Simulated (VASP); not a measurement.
# CaO (Fm-3m) in VASP: a series of runs

The runs below take CaO through single point, with PBE-based global hybrid with 35 % exact exchange, r2SCANh, r2SCAN.

Everything below comes from runs of VASP 6.6.1. Logs are shortened: lines on timing, memory, paths and dates and some standing lists are left out, and cuts for length are marked.

## (1) The cell of the first run

Symmetry: Fm-3m, No. 225, cubic system. The conventional cell has a = 4.807 Å, b = 4.807 Å, c = 4.807 Å, α = 90.00°, β = 90.00°, γ = 90.00°. Within 3.2 Å of Ca (site symmetry m-3m) lie 6 O at 2.40 Å. Within 3.2 Å of O (site symmetry m-3m) lie 6 Ca at 2.40 Å.

## (2) Single point, PBE-based global hybrid with 35 % exact exchange

Input file POSCAR:

```
CaO
1.0
    0.0000000000      2.4035556960      2.4035556960
    2.4035556960      0.0000000000      2.4035556960
    2.4035556960      2.4035556960      0.0000000000
Ca O
1 1
Direct
    0.0000000000      0.0000000000      0.0000000000
    0.5000000000      0.5000000000      0.5000000000
```

Input file INCAR.step1:

```
SYSTEM = CaO
PREC = Accurate
ENCUT = 520
EDIFF = 1E-5
ISMEAR = -1
SIGMA = 0.05
LREAL = .False.
LASPH = .True.
NELM = 100
ALGO = Normal
ISIF = 2
LWAVE = .True.
LCHARG = .False.
GGA = PE
NBANDS = 15
```

Input file INCAR.step2:

```
SYSTEM = CaO
PREC = Accurate
ENCUT = 520
EDIFF = 1E-6
ISMEAR = -1
SIGMA = 0.05
LREAL = .False.
LASPH = .True.
NELM = 100
ALGO = Normal
ISIF = 2
LWAVE = .False.
LCHARG = .False.
GGA = PE
LHFCALC = .True.
AEXX = 0.35
PRECFOCK = Normal
ISTART = 1
NBANDS = 15
```

Input file KPOINTS:

```
Automatic mesh
0
Gamma
  6 6 6
  0 0 0
```

Potentials or basis: VASP PAW PBE potentials, release 64 (Ca_sv, O).

Run with:

```sh
$ cat potpaw_PBE.64/Ca_sv/POTCAR potpaw_PBE.64/O/POTCAR > POTCAR
$ cp INCAR.step1 INCAR
$ mpirun -np 1 vasp_std > vasp.out
$ cp INCAR.step2 INCAR
$ mpirun -np 1 vasp_std > vasp.out
```

OUTCAR:

```text
SYSTEM = CaO
   PREC = Accurate
   ENCUT = 520
   EDIFF = 1E-6
   ISMEAR = -1
   LREAL = .False.
   LASPH = .True.
   NELM = 100
   ISIF = 2
   GGA = PE
   LHFCALC = .True.
   AEXX = 0.35
   PRECFOCK = Normal
   ISTART = 1

 ion  position               nearest neighbor table
   1  0.000  0.000  0.000-   2 2.40   2 2.40   2 2.40   2 2.40   2 2.40   2 2.40
   2  0.500  0.500  0.500-   1 2.40   1 2.40   1 2.40   1 2.40   1 2.40   1 2.40

  LATTYP: Found a face centered cubic cell.
 ALAT       =     4.8071113920

  Lattice vectors:

 A1 = (   0.0000000000,   2.4035556960,   2.4035556960)
 A2 = (   2.4035556960,   0.0000000000,   2.4035556960)
 A3 = (   2.4035556960,   2.4035556960,   0.0000000000)

Analysis of symmetry for initial positions (statically):
=====================================================================
 Subroutine PRICEL returns:
 Original cell was already a primitive cell.

 Routine SETGRP: Setting up the symmetry group for a
 face centered cubic supercell.

 Subroutine GETGRP returns: Found 48 space group operations
 (whereof 48 operations were pure point group operations)
 out of a pool of 48 trial point group operations.

The static configuration has the point symmetry O_h .

Analysis of symmetry for dynamics (positions and initial velocities):
=====================================================================
 Subroutine PRICEL returns:
 Original cell was already a primitive cell.

 Routine SETGRP: Setting up the symmetry group for a
 face centered cubic supercell.

 Subroutine GETGRP returns: Found 48 space group operations
 (whereof 48 operations were pure point group operations)
 out of a pool of 48 trial point group operations.

The dynamic configuration has the point symmetry O_h .

 Subroutine INISYM returns: Found 48 space group operations
 (whereof 48 operations are pure point group operations),
 and found     1 'primitive' translations

----------------------------------------------------------------------------------------

                                     Primitive cell

  volume of cell :      27.7711

  direct lattice vectors                    reciprocal lattice vectors
     0.000000000  2.403555696  2.403555696    -0.208025136  0.208025136  0.208025136
     2.403555696  0.000000000  2.403555696     0.208025136 -0.208025136  0.208025136
     2.403555696  2.403555696  0.000000000     0.208025136  0.208025136 -0.208025136

  length of vectors
     3.399141063  3.399141063  3.399141063     0.360310104  0.360310104  0.360310104

  position of ions in fractional coordinates (direct lattice)
     0.000000000  0.000000000  0.000000000
     0.500000000  0.500000000  0.500000000

  ion indices of the primitive-cell ions
   primitive index   ion index
                 1           1
                 2           2

----------------------------------------------------------------------------------------

 KPOINTS: Automatic mesh

Automatic generation of k-mesh.
 Grid dimensions read from file:
 generate k-points for:    6    6    6

 Generating k-lattice:

  Cartesian coordinates                     Fractional coordinates (reciprocal lattice)
    -0.034670856  0.034670856  0.034670856     0.166666667  0.000000000  0.000000000
     0.034670856 -0.034670856  0.034670856     0.000000000  0.166666667  0.000000000
     0.034670856  0.034670856 -0.034670856     0.000000000  0.000000000  0.166666667

  Length of vectors
     0.060051684  0.060051684  0.060051684

  Shift w.r.t. Gamma in fractional coordinates (k-lattice)
     0.000000000  0.000000000  0.000000000

 Subroutine IBZKPT returns following result:
 ===========================================

 Found     16 irreducible k-points:

 Following reciprocal coordinates:
            Coordinates               Weight
  0.000000  0.000000  0.000000      1.000000
  0.166667  0.000000  0.000000      8.000000
  0.333333  0.000000  0.000000      8.000000
  0.500000  0.000000  0.000000      4.000000
  0.166667  0.166667  0.000000      6.000000
  0.333333  0.166667  0.000000     24.000000
[... 8 lines left out ...]
 -0.333333  0.333333  0.166667     24.000000
 -0.333333  0.500000  0.166667     12.000000
   k-points           NKPTS =     16   k-points in BZ     NKDIM =    216   number of bands    NBANDS=     15
   number of dos      NEDOS =    301   number of ions     NIONS =      2
   total plane-waves  NPLWV =  21952
   dimension x,y,z NGX =    28 NGY =   28 NGZ =   28
   dimension x,y,z NGXF=    56 NGYF=   56 NGZF=   56
   ions per type =               1   1
   NGX,Y,Z   is equivalent  to a cutoff of  13.69, 13.69, 13.69 a.u.
   NGXF,Y,Z  is equivalent  to a cutoff of  27.39, 27.39, 27.39 a.u.
 SYSTEM =  CaO
   PREC   = accura    normal or accurate (medium, high low for compatibility)
   ISTART =      1    job   : 0-new  1-cont  2-samecut
   ICHARG =      0    charge: 1-file 2-atom 10-const
   ISPIN  =      1    spin polarized calculation?
[... 71 lines left out ...]
      2     -19.6278      2.00000
      3     -19.6278      2.00000
      4     -19.6278      2.00000
      5     -17.3842      2.00000
      6       0.2768      2.00000
      7       0.2768      2.00000
      8       0.2768      2.00000
      9       8.1571      0.00000
     10      10.3650      0.00000
     11      10.3650      0.00000
     12      10.3650      0.00000
     13      12.0571      0.00000
     14      12.0571      0.00000
     15      18.6467      0.00000

 k-point     2 :       0.1667    0.0000    0.0000
  band No.  band energies     occupation
      1     -40.9145      2.00000
      2     -20.0898      2.00000
      3     -19.6405      2.00000
      4     -19.6405      2.00000
      5     -16.8921      2.00000
      6      -0.6370      2.00000
      7      -0.0911      2.00000
      8      -0.0911      2.00000
      9       9.3459      0.00000
     10      10.2529      0.00000
     11      10.8936      0.00000
     12      10.8936      0.00000
     13      12.7606      0.00000
     14      12.7606      0.00000
     15      19.8481      0.00000

 k-point     3 :       0.3333    0.0000    0.0000
  band No.  band energies     occupation
      1     -40.8605      2.00000
      2     -20.7385      2.00000
      3     -19.6656      2.00000
      4     -19.6656      2.00000
      5     -16.1767      2.00000
      6      -2.0500      2.00000
      7      -0.7355      2.00000
      8      -0.7355      2.00000
      9      10.5370      0.00000
     10      11.4260      0.00000
     11      12.1391      0.00000
     12      12.1391      0.00000
     13      14.2674      0.00000
     14      14.2674      0.00000
     15      19.6839      0.00000

 k-point     4 :       0.5000    0.0000    0.0000
  band No.  band energies     occupation
      1     -40.8333      2.00000
      2     -20.9994      2.00000
      3     -19.6780      2.00000
      4     -19.6780      2.00000
      5     -15.8787      2.00000
      6      -2.6471      2.00000
      7      -1.0228      2.00000
      8      -1.0228      2.00000
      9      11.2215      0.00000
     10      12.0330      0.00000
     11      12.9024      0.00000
     12      12.9024      0.00000
     13      15.2498      0.00000
     14      15.2498      0.00000
     15      18.8312      0.00000
[... 163 lines left out ...]
 k-point    14 :       0.5000    0.3333    0.1667
  band No.  band energies     occupation
      1     -40.8263      2.00000
      2     -20.5410      2.00000
      3     -19.9050      2.00000
      4     -19.7704      2.00000
      5     -16.4252      2.00000
      6      -1.7807      2.00000
      7      -0.7913      2.00000
      8      -0.5462      2.00000
      9       9.2823      0.00000
     10      11.5938      0.00000
     11      12.9287      0.00000
     12      13.2661      0.00000
     13      14.3531      0.00000
     14      15.7660      0.00000
     15      19.2706      0.00000

 k-point    15 :      -0.3333    0.3333    0.1667
  band No.  band energies     occupation
      1     -40.8086      2.00000
      2     -20.5309      2.00000
      3     -19.9818      2.00000
      4     -19.8412      2.00000
      5     -16.4013      2.00000
      6      -1.6437      2.00000
      7      -0.9463      2.00000
      8      -0.8427      2.00000
      9      10.5380      0.00000
     10      10.5870      0.00000
     11      13.1308      0.00000
     12      13.7684      0.00000
     13      14.8385      0.00000
     14      17.2946      0.00000
     15      18.0123      0.00000

 k-point    16 :      -0.3333    0.5000    0.1667
  band No.  band energies     occupation
      1     -40.8006      2.00000
      2     -20.1806      2.00000
      3     -20.1117      2.00000
      4     -19.9772      2.00000
      5     -16.7087      2.00000
      6      -1.1180      2.00000
      7      -0.9239      2.00000
      8      -0.6280      2.00000
      9       8.8463      0.00000
     10      11.8905      0.00000
     11      12.7715      0.00000
     12      14.3204      0.00000
     13      14.3756      0.00000
     14      17.3204      0.00000
     15      17.7246      0.00000

------------------------ aborting loop because EDIFF is reached ----------------------------------------

  FORCE on cell =-STRESS in cart. coord.  units (eV):
  Direction    XX          YY          ZZ          XY          YZ          ZX
  --------------------------------------------------------------------------------------
  -------------------------------------------------------------------------------------
  Total       -0.1677521     -0.1677521     -0.1677521      0.0000000     -0.0000000      0.0000000
  in kB       -9.6780053     -9.6780053     -9.6780053      0.0000000     -0.0000000      0.0000000
  external PRESSURE =      -9.6780053 kB  Pullay stress =       0.0000000 kB

 VOLUME and BASIS-vectors are now :
 -----------------------------------------------------------------------------
  energy-cutoff  :      520.00
  volume of cell :       27.77
      direct lattice vectors                 reciprocal lattice vectors
     0.000000000  2.403555696  2.403555696    -0.208025136  0.208025136  0.208025136
     2.403555696  0.000000000  2.403555696     0.208025136 -0.208025136  0.208025136
     2.403555696  2.403555696  0.000000000     0.208025136  0.208025136 -0.208025136

 POSITION                                       TOTAL-FORCE (eV/Angst)
 -----------------------------------------------------------------------------------
      0.00000      0.00000      0.00000        -0.000000     -0.000000     -0.000000
      2.40356      2.40356      2.40356         0.000000      0.000000      0.000000
 -----------------------------------------------------------------------------------
    total drift:                                0.000000      0.000000      0.000000

  FREE ENERGIE OF THE ION-ELECTRON SYSTEM (eV)
  ---------------------------------------------------
  free  energy   TOTEN  =       -16.5594869057 eV

  energy  without entropy=      -16.5594869057  energy(sigma->0) =      -16.55948691
```

Wall time 23 min (1 thread of Intel Xeon Platinum 8488C (Sapphire Rapids), shared host); peak memory 0.18 GiB.

Results:

```
Free energy            : -16.5595 eV
Pressure               : -1.0 GPa
Band gap on the k mesh : 7.05 eV (least direct gap 7.49 eV)
```

Levels at points of the mesh, in eV from the valence-band top:
```csv
k point,band 5,band 6,band 7,band 8,band 9,band 10,band 11,band 12
"(0.00, 0.00, 0.00)",-17.66,0.00,0.00,0.00,7.88,10.09,10.09,10.09
"(0.50, 0.00, 0.00)",-16.16,-2.92,-1.30,-1.30,10.94,11.76,12.63,12.63
"(0.50, 0.50, 0.00)",-17.38,-1.52,-0.45,-0.45,7.05,12.10,13.18,14.04
```

Caveat: the PAW data sets were made with another functional, which shifts forces and pressure a little.

## (3) Single point, r2SCANh

POSCAR is that of step 2.

Input file INCAR.step1:

```
SYSTEM = CaO
PREC     = Accurate       ! precision mode
ENCUT    = 1100           ! plane-wave cutoff, eV
EDIFF    = 1E-5           ! SCF threshold, eV
ISMEAR   = -1             ! smearing method
SIGMA    = 0.05           ! smearing width, eV
LREAL    = .False.        ! projectors in reciprocal space
LASPH    = .True.         ! aspherical terms in the spheres
NELM     = 120            ! most SCF steps
ALGO     = Normal         ! electronic algorithm
ISIF     = 2              ! what is computed and relaxed
LWAVE    = .True.         ! write WAVECAR
NBANDS   = 15             ! bands
GGA      = PE             ! functional
GGA_COMPAT= .False.
```

Input file INCAR.step2:

```
SYSTEM = CaO
PREC     = Accurate       ! precision mode
ENCUT    = 1100           ! plane-wave cutoff, eV
EDIFF    = 1E-6           ! SCF threshold, eV
ISMEAR   = -1             ! smearing method
SIGMA    = 0.05           ! smearing width, eV
LREAL    = .False.        ! projectors in reciprocal space
LASPH    = .True.         ! aspherical terms in the spheres
NELM     = 120            ! most SCF steps
ALGO     = Normal         ! electronic algorithm
ISIF     = 2              ! what is computed and relaxed
LWAVE    = .False.        ! write WAVECAR
LCHARG   = .True.         ! write CHGCAR
METAGGA  = R2SCAN         ! meta-GGA
LHFCALC  = .True.         ! exact exchange
AEXX     = 0.1            ! exact-exchange fraction
LMIXTAU  = .True.       
PRECFOCK = Normal       
LELF     = .True.         ! ELF
LVHAR    = .True.       
NBANDS   = 15             ! bands
ISTART   = 1            
GGA_COMPAT= .False.
```

Input file KPOINTS:

```
regular mesh
0
Gamma
  5 5 5
  0 0 0
```

Potentials or basis: VASP PAW PBE potentials, release 64 (Ca_sv, O_h).

Run with:

```sh
$ cat potpaw_PBE.64/Ca_sv/POTCAR potpaw_PBE.64/O_h/POTCAR > POTCAR
$ cp INCAR.step1 INCAR
$ mpirun -np 1 vasp_std > vasp.out
$ cp INCAR.step2 INCAR
$ mpirun -np 1 vasp_std > vasp.out
```

Wall time 32 min (1 thread of Intel Xeon Platinum 8375C at 2.90GHz (Ice Lake), shared host); peak memory 0.28 GiB.

Results (log left out):

```
Free energy            : -19.8692 eV
Pressure               : -0.3 GPa
Band gap on the k mesh : 5.27 eV (least direct gap 5.67 eV)
```

Levels at points of the mesh, in eV from the valence-band top:
| k point | band 6 | band 7 | band 8 | band 9 | band 10 | band 11 |
| --- | --- | --- | --- | --- | --- | --- |
| (0.00, 0.00, 0.00) | 0.00 | 0.00 | 0.00 | 6.22 | 7.87 | 7.87 |

Caveat: the k points lie up to 0.45 Å⁻¹ apart; the PAW data sets were made with another functional, which shifts forces and pressure a little; an odd mesh through Γ misses points on the zone boundary, where band edges can lie.

## (4) Single point, r2SCAN

This run uses another cell than the first one, of 13.05 Å³/atom.

Input file POSCAR:

```
CaO
1.0
    0.0000000000      2.3544897713      2.3544897713
    2.3544897713      0.0000000000      2.3544897713
    2.3544897713      2.3544897713      0.0000000000
Ca O
1 1
Direct
    0.0000000000      0.0000000000      0.0000000000
    0.5000000000      0.5000000000      0.5000000000
```

Input file INCAR.step1:

```
SYSTEM = CaO
ALGO     = Normal         ! electronic algorithm
EDIFF    = 1E-5           ! SCF threshold, eV
ENCUT    = 1480           ! plane-wave cutoff, eV
GGA      = PE             ! functional
GGA_COMPAT= .FALSE.      
ISMEAR   = -1             ! smearing method
LASPH    = .TRUE.         ! aspherical terms in the spheres
LCHARG   = .FALSE.        ! write CHGCAR
LREAL    = .FALSE.        ! projectors in reciprocal space
LWAVE    = .TRUE.         ! write WAVECAR
NBANDS   = 15             ! bands
NELM     = 120            ! most SCF steps
PREC     = Accurate       ! precision mode
SIGMA    = 0.05           ! smearing width, eV
```

Input file INCAR.step2:

```
SYSTEM = CaO
ALGO     = Normal         ! electronic algorithm
EDIFF    = 1E-6           ! SCF threshold, eV
ENCUT    = 1480           ! plane-wave cutoff, eV
GGA_COMPAT= .FALSE.      
ISIF     = 2              ! what is computed and relaxed
ISMEAR   = -1             ! smearing method
ISTART   = 1            
LASPH    = .TRUE.         ! aspherical terms in the spheres
LCHARG   = .TRUE.         ! write CHGCAR
LELF     = .TRUE.         ! ELF
LMIXTAU  = .TRUE.       
LREAL    = .FALSE.        ! projectors in reciprocal space
LVHAR    = .TRUE.       
LWAVE    = .FALSE.        ! write WAVECAR
METAGGA  = R2SCAN         ! meta-GGA
NBANDS   = 15             ! bands
NELM     = 120            ! most SCF steps
PREC     = Accurate       ! precision mode
SIGMA    = 0.05           ! smearing width, eV
```

Input file KPOINTS:

```
k-points
0
G
  10 10 10
  0 0 0
```

Run with:

```sh
$ cat potpaw_PBE.64/Ca_sv/POTCAR potpaw_PBE.64/O_h/POTCAR > POTCAR
$ cp INCAR.step1 INCAR
$ mpirun -np 1 vasp_std > vasp.out
$ cp INCAR.step2 INCAR
$ mpirun -np 1 vasp_std > vasp.out
```

Run time: 6.4 min. Hardware: 1 thread of Intel Xeon Platinum 8259CL at 2.50GHz (Skylake/Cascade Lake), shared host; peak memory 0.35 GiB.

It converged, with:

* Free energy: -19.4242 eV
* Pressure: 8.4 GPa
* Band gap on the k mesh: 4.17 eV (least direct gap 4.52 eV)

Levels at points of the mesh, in eV from the valence-band top:
```
           k point  band 5  band 6  band 7  band 8  band 9  band 10  band 11  band 12
(0.00, 0.00, 0.00)  -16.59    0.00    0.00    0.00    5.97     7.01     7.01     7.01
(0.50, 0.00, 0.00)  -15.01   -2.75   -1.33   -1.33    8.00     9.39     9.39     9.72
(0.50, 0.50, 0.00)  -16.38   -1.25   -0.36   -0.36    4.17     9.24     9.99    10.66
```

Caveat: the cell stands under pressure; the PAW data sets were made with another functional, which shifts forces and pressure a little.

## (5) The runs side by side

| level | potentials or basis | cell | k mesh | cutoff (eV) | grid for exact exchange (PRECFOCK) | share of exact exchange | gap on the mesh (eV) | pressure (GPa) |
| --- | --- | --- | --- | --- | --- | --- | --- | --- |
| PBE-based global hybrid with 35 % exact exchange | VASP PAW PBE potentials, release 64 (Ca_sv, O) | a = 3.399 Å, angles 60.0°, 2 atoms | 6 × 6 × 6 | 520 | Normal | 0.35 | 7.05 | -1.0 |
| r2SCANh | VASP PAW PBE potentials, release 64 (Ca_sv, O_h) | a = 3.399 Å, angles 60.0°, 2 atoms | 5 × 5 × 5 | 1100 | Normal | 0.1 | 5.27 | -0.3 |
| r2SCAN | VASP PAW PBE potentials, release 64 (Ca_sv, O_h) | a = 3.330 Å, angles 60.0°, 2 atoms | 10 × 10 × 10 | 1480 | - | - | 4.17 | 8.4 |

Alike in all rows: task single point; no spin polarisation; smearing fermi-dirac 0.05 eV.

Caveats: some runs use coarse meshes; the PAW data sets were made with another functional, which shifts forces and pressure a little; an odd mesh through Γ misses points on the zone boundary, where band edges can lie (at least some runs); the cell stands under pressure (at least some runs).

Absolute energies hang on the potentials; compare differences alone.
